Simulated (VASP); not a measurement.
Set up this calculation in VASP 6.6.1, as the native input.

```yaml
Task: single point
Functional: PBEsol
Potentials_or_basis: VASP PAW PBE potentials, release 64 (Ta_pv)
Cutoff: 500 eV
k_mesh: 6 × 6 × 2
Occupations: gaussian, width 0.1 eV
Spin: no spin polarisation
Dipole_correction: no
Further_INCAR_settings: ALGO = Normal; EDIFF = 1e-06; NBANDS = 30
```

The structure of Ta lies in POSCAR:

```
Ta
1.0
    2.9164637978      0.0000000000      0.0000000000
   -1.4582318989      2.5257317381      0.0000000000
    0.0000000000      0.0000000000      9.8410845516
Ta
4
Direct
    0.0000000000      0.0000000000      0.0000000000
    0.0000000000      0.0000000000      0.5000000000
    0.3333333333      0.6666666667      0.7500000000
    0.6666666667      0.3333333333      0.2500000000
```

This isn't the form of Ta at room conditions, which is bcc.

The input as run:

INCAR

```
SYSTEM = Ta
PREC     = Accurate       ! precision mode
ENCUT    = 500            ! plane-wave cutoff, eV
EDIFF    = 1E-6           ! SCF threshold, eV
ISMEAR   = 0              ! smearing method
SIGMA    = 0.1            ! smearing width, eV
LREAL    = .FALSE.        ! projectors in reciprocal space
LASPH    = .TRUE.         ! aspherical terms in the spheres
NELM     = 120            ! most SCF steps
ALGO     = Normal         ! electronic algorithm
ISIF     = 2              ! what is computed and relaxed
LWAVE    = .FALSE.        ! write WAVECAR
LCHARG   = .FALSE.        ! write CHGCAR
GGA      = PS             ! functional
NBANDS   = 30             ! bands
GGA_COMPAT= .FALSE.
```

KPOINTS

```
regular mesh
0
G
  6 6 2
  0 0 0
```

Potentials or basis: VASP PAW PBE potentials, release 64 (Ta_pv).

Launch:

```bash
$ cat potpaw_PBE.64/Ta_pv/POTCAR > POTCAR
$ mpirun -np 1 vasp_std > vasp.out
```

Results of the run:

```
Pressure               : 0.1 GPa
Band gap on the k mesh : zero (bands 22 and 23 overlap by 0.98 eV)
```

Caveat: the k points lie up to 0.41 Å⁻¹ apart, too coarse for converged energies and pressures of a metal; the PAW data sets were made with another functional, which shifts forces and pressure a little; spin-orbit coupling is left out, which moves the levels of the heavy elements.

It took 51 s on 1 thread of Intel Xeon 8481C, with other jobs on the host, peak memory 0.19 GiB.
